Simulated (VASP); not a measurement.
# TiNi (Pm-3m) in VASP: single point with r2SCAN

Aim: the single point of TiNi with r2SCAN.

All numbers are computed with VASP 6.6.1; they aren't measurements. Logs are shortened: lines on timing, memory, paths and dates and some standing lists are left out, and cuts for length are marked.

**1. The cell of the first run**

It takes space group Pm-3m (No. 221, cubic). The conventional cell has a = 2.949 Å, b = 2.949 Å, c = 2.949 Å, α = 90.00°, β = 90.00°, γ = 90.00°. Within 3.4 Å of Ni (site symmetry m-3m) lie 8 Ti at 2.55 Å and 6 Ni at 2.95 Å. Ti (site symmetry m-3m) has 8 Ni at 2.55 Å and 6 Ti at 2.95 Å within 3.4 Å.

**2. Single point, r2SCAN**

POSCAR

```
TiNi
1.0
    2.9492000000      0.0000000000      0.0000000000
    0.0000000000      2.9492000000      0.0000000000
    0.0000000000      0.0000000000      2.9492000000
Ni Ti
1 1
Direct
    0.0000000000      0.0000000000      0.0000000000
    0.5000000000      0.5000000000      0.5000000000
```

INCAR.step1

```
SYSTEM = TiNi
PREC     = Accurate       ! precision mode
ENCUT    = 660            ! plane-wave cutoff, eV
ISMEAR   = 1              ! smearing method
SIGMA    = 0.0537         ! smearing width, eV
LREAL    = .FALSE.        ! projectors in reciprocal space
LASPH    = .TRUE.         ! aspherical terms in the spheres
NELM     = 120            ! most SCF steps
NBANDS   = 18             ! bands
GGA      = PE             ! functional
ALGO     = Normal         ! electronic algorithm
EDIFF    = 1E-5           ! SCF threshold, eV
LWAVE    = .TRUE.         ! write WAVECAR
LCHARG   = .FALSE.        ! write CHGCAR
GGA_COMPAT= .FALSE.
```

INCAR.step2

```
SYSTEM = TiNi
PREC     = Accurate       ! precision mode
ENCUT    = 660            ! plane-wave cutoff, eV
EDIFF    = 1E-6           ! SCF threshold, eV
ISMEAR   = 1              ! smearing method
SIGMA    = 0.0537         ! smearing width, eV
LREAL    = .FALSE.        ! projectors in reciprocal space
LASPH    = .TRUE.         ! aspherical terms in the spheres
NELM     = 120            ! most SCF steps
ALGO     = Normal         ! electronic algorithm
ISIF     = 2              ! what is computed and relaxed
LWAVE    = .FALSE.        ! write WAVECAR
LCHARG   = .FALSE.        ! write CHGCAR
METAGGA  = R2SCAN         ! meta-GGA
LMIXTAU  = .TRUE.       
NBANDS   = 18             ! bands
ISTART   = 1            
GGA_COMPAT= .FALSE.
```

KPOINTS

```
regular mesh
0
G
  9 9 9
  0 0 0
```

Potentials or basis: VASP PAW PBE potentials, release 64 (Ni, Ti_sv).

Run with:

```console
$ cat potpaw_PBE.64/Ni/POTCAR potpaw_PBE.64/Ti_sv/POTCAR > POTCAR
$ cp INCAR.step1 INCAR
$ mpirun -np 1 vasp_std > vasp.out
$ cp INCAR.step2 INCAR
$ mpirun -np 1 vasp_std > vasp.out
```

OUTCAR:

```text
SYSTEM = TiNi
   PREC = Accurate
   ENCUT = 660
   EDIFF = 1E-6
   ISMEAR = 1
   LREAL = .FALSE.
   LASPH = .TRUE.
   NELM = 120
   ISIF = 2
   METAGGA = R2SCAN
   ISTART = 1

 ion  position               nearest neighbor table
   1  0.000  0.000  0.000-   2 2.55   2 2.55   2 2.55   2 2.55   2 2.55   2 2.55   2 2.55   2 2.55

   2  0.500  0.500  0.500-   1 2.55   1 2.55   1 2.55   1 2.55   1 2.55   1 2.55   1 2.55   1 2.55

  LATTYP: Found a simple cubic cell.
 ALAT       =     2.9492000000

  Lattice vectors:

 A1 = (   2.9492000000,   0.0000000000,   0.0000000000)
 A2 = (   0.0000000000,   2.9492000000,   0.0000000000)
 A3 = (   0.0000000000,   0.0000000000,   2.9492000000)

Analysis of symmetry for initial positions (statically):
=====================================================================
 Subroutine PRICEL returns:
 Original cell was already a primitive cell.

 Routine SETGRP: Setting up the symmetry group for a
 simple cubic supercell.

 Subroutine GETGRP returns: Found 48 space group operations
 (whereof 48 operations were pure point group operations)
 out of a pool of 48 trial point group operations.

The static configuration has the point symmetry O_h .

Analysis of symmetry for dynamics (positions and initial velocities):
=====================================================================
 Subroutine PRICEL returns:
 Original cell was already a primitive cell.

 Routine SETGRP: Setting up the symmetry group for a
 simple cubic supercell.

 Subroutine GETGRP returns: Found 48 space group operations
 (whereof 48 operations were pure point group operations)
 out of a pool of 48 trial point group operations.

The dynamic configuration has the point symmetry O_h .

 Subroutine INISYM returns: Found 48 space group operations
 (whereof 48 operations are pure point group operations),
 and found     1 'primitive' translations

----------------------------------------------------------------------------------------

                                     Primitive cell

  volume of cell :      25.6515

  direct lattice vectors                    reciprocal lattice vectors
     2.949200000  0.000000000  0.000000000     0.339075003  0.000000000  0.000000000
     0.000000000  2.949200000  0.000000000     0.000000000  0.339075003  0.000000000
     0.000000000  0.000000000  2.949200000     0.000000000  0.000000000  0.339075003

  length of vectors
     2.949200000  2.949200000  2.949200000     0.339075003  0.339075003  0.339075003

  position of ions in fractional coordinates (direct lattice)
[... 73 lines left out ...]
   ISPIN  =      1    spin polarized calculation?
   LNONCOLLINEAR =      F non collinear calculations
   LSORBIT =      F    spin-orbit coupling
   LASPH  =      T    aspherical Exc in radial PAW
   ENCUT  =  660.0 eV  48.51 Ry    6.96 a.u.   6.18  6.18  6.18*2*pi/ulx,y,z
   NELM   =    120;   NELMIN=  2; NELMDL=  0     # of ELM steps
   EDIFF  = 0.1E-05   stopping-criterion for ELM
   LREAL  =      F    real-space projection
   EDIFFG = 0.1E-04   stopping-criterion for IOM
   NSW    =      0    number of steps for IOM
   IBRION =     -1    ionic relax: 0-MD 1-quasi-New 2-CG
   NFREE  =      0    steps in history (QN), initial steepest desc. (CG)
   ISIF   =      2    stress and relaxation
   ISYM   =      2    0-nonsym 1-usesym 2-fastsym
   POTIM  = 0.5000    time-step for ionic-motion
   TEBEG  =    0.0;   TEEND  =   0.0 temperature during run
   PSTRESS=    0.0 pullay stress
   NELECT =      22.0000    total number of electrons
   NUPDOWN=      -1.0000    fix difference up-down
   EMIN   =  10.00;   EMAX   =-10.00  energy-range for DOS
   EFERMI =   0.00;   METHOD = LEGACY
   ISMEAR =     1;   SIGMA  =   0.05  broadening in eV -4-tet -1-fermi 0-gaus
   EFERMI_NEDOS =   21; number of points for ismear=-14 and -15
   IALGO  =     38    algorithm
   IMIX   =      4    mixing-type and parameters
     AMIX     =   0.40;   BMIX     =  1.00
     AMIX_MAG =   1.60;   BMIX_MAG =  1.00
  volume/ion in A,a.u.               =      12.83        86.55
  Fermi-wavevector in a.u.,A,eV,Ry     =   1.555410  2.939298 32.916570  2.419300
  Thomas-Fermi vector in A             =   2.659355
   LORBIT       =      0    0 simple, 1 ext, 2 COOP (PROOUT), +10 PAW based schemes
   METAGGA = R2SCAN    functional components
   LHFCALC =     F    Hartree Fock is set to
   AEXX    =    0.0000 exact exchange contribution
   IVDW    =     0    specifies the selected vdW correction
   LEPSILON=     F    determine dielectric tensor
   LRPA    =     F    only Hartree local field effects (RPA)
 non-spin polarized calculation
 Methfessel and Paxton  Order N= 1 SIGMA  =   0.05
  energy-cutoff  :      660.00
  volume of cell :       25.65
 maximum number of plane-waves:      1021
 NGX is ok and might be reduce to    28

 number of electron      21.9999997 magnetization

 Free energy of the ion-electron system (eV)
  ---------------------------------------------------
  ext. energy  EPLUGINS =         0.00000000
  ---------------------------------------------------
  free energy    TOTEN  =       -25.53584559 eV

  energy without entropy =      -25.53588051  energy(sigma->0) =      -25.53585723

 E-fermi :  10.1566     XC(G=0): -13.7908

 val. band max:       10.1087471297   @ k =   0.3333   0.3333   0.1111
 cond. band min:      10.1697014826   @ k =   0.3333   0.3333   0.2222
 fundamental gap:      0.0609543529
 Fermi energy:        10.1566216982

 k-point     1 :       0.0000    0.0000    0.0000
  band No.  band energies     occupation
      1     -49.3913      2.00000
      2     -24.4310      2.00000
      3     -24.4310      2.00000
      4     -24.4310      2.00000
      5       1.6639      2.00000
      6       5.8155      2.00000
[... 481 lines left out ...]
      5       5.4680      2.00000
      6       6.1491      2.00000
[... 10 lines left out ...]
     17      19.3516      0.00000
     18      21.1917      0.00000

 [... further k-points ...]
[... 5 lines left out ...]
  --------------------------------------------------------------------------------------
  -------------------------------------------------------------------------------------
  Total        1.2294639      1.2294639      1.2294639     -0.0000000     -0.0000000     -0.0000000
  in kB       76.7915954     76.7915954     76.7915954     -0.0000000     -0.0000000     -0.0000000
  external PRESSURE =      76.7915954 kB  Pullay stress =       0.0000000 kB

 VOLUME and BASIS-vectors are now :
 -----------------------------------------------------------------------------
  energy-cutoff  :      660.00
  volume of cell :       25.65
      direct lattice vectors                 reciprocal lattice vectors
     2.949200000  0.000000000  0.000000000     0.339075003  0.000000000  0.000000000
     0.000000000  2.949200000  0.000000000     0.000000000  0.339075003  0.000000000
     0.000000000  0.000000000  2.949200000     0.000000000  0.000000000  0.339075003

 POSITION                                       TOTAL-FORCE (eV/Angst)
 -----------------------------------------------------------------------------------
      0.00000      0.00000      0.00000         0.000000      0.000000      0.000000
      1.47460      1.47460      1.47460         0.000000      0.000000      0.000000
 -----------------------------------------------------------------------------------
    total drift:                                0.000000      0.000000      0.000000

  FREE ENERGIE OF THE ION-ELECTRON SYSTEM (eV)
  ---------------------------------------------------
  free  energy   TOTEN  =       -25.5358455876 eV

  energy  without entropy=      -25.5358805087  energy(sigma->0) =      -25.53585723
```

OSZICAR.step1:

```text
N       E                     dE             d eps       ncg     rms          rms(c)
DAV:   1     0.188985200699E+03    0.18899E+03   -0.12909E+04  1292   0.191E+03
DAV:   2    -0.372731118599E+00   -0.18936E+03   -0.18456E+03  1260   0.393E+02
DAV:   3    -0.155255982993E+02   -0.15153E+02   -0.14922E+02  1920   0.106E+02
DAV:   4    -0.161868267285E+02   -0.66123E+00   -0.65245E+00  1562   0.183E+01
DAV:   5    -0.162080396466E+02   -0.21213E-01   -0.21157E-01  1490   0.330E+00    0.136E+01
DAV:   6    -0.145963888312E+02    0.16117E+01   -0.11934E+01  1378   0.532E+01    0.777E+00
DAV:   7    -0.152942771479E+02   -0.69789E+00   -0.12664E+01  1588   0.443E+01    0.158E+01
DAV:   8    -0.139556798194E+02    0.13386E+01   -0.83086E+00  1600   0.303E+01    0.152E+00
DAV:   9    -0.139662981243E+02   -0.10618E-01   -0.17644E-01  1816   0.505E+00    0.145E+00
DAV:  10    -0.139577077125E+02    0.85904E-02   -0.37440E-02  1712   0.261E+00    0.458E-01
DAV:  11    -0.139566371619E+02    0.10706E-02   -0.23747E-03  1718   0.514E-01    0.262E-01
DAV:  12    -0.139560378129E+02    0.59935E-03   -0.20887E-03  1624   0.512E-01    0.259E-02
DAV:  13    -0.139560413190E+02   -0.35061E-05   -0.10173E-04  1316   0.101E-01    0.130E-02
DAV:  14    -0.139560428475E+02   -0.15286E-05   -0.98275E-07   686   0.138E-02
   1 F= -.13956043E+02 E0= -.13956116E+02  d E =0.220729E-03
```

Wall time 1.7 min (1 thread of Intel Xeon 8481C, shared host); peak memory 0.18 GiB.

Results:

| Property | Result |
| --- | --- |
| Free energy | -25.5358 eV |
| Pressure | 7.7 GPa |
| Band gap on the k mesh | zero (bands 11 and 12 overlap by 1.80 eV) |

Caveat: the cell stands under pressure; the PAW data sets were made with another functional, which shifts forces and pressure a little. Spin polarisation is off, so any magnetic state and its effect on volume and gap are missing.

The gap in the log of VASP goes by the Fermi energy; the results here count the filled bands.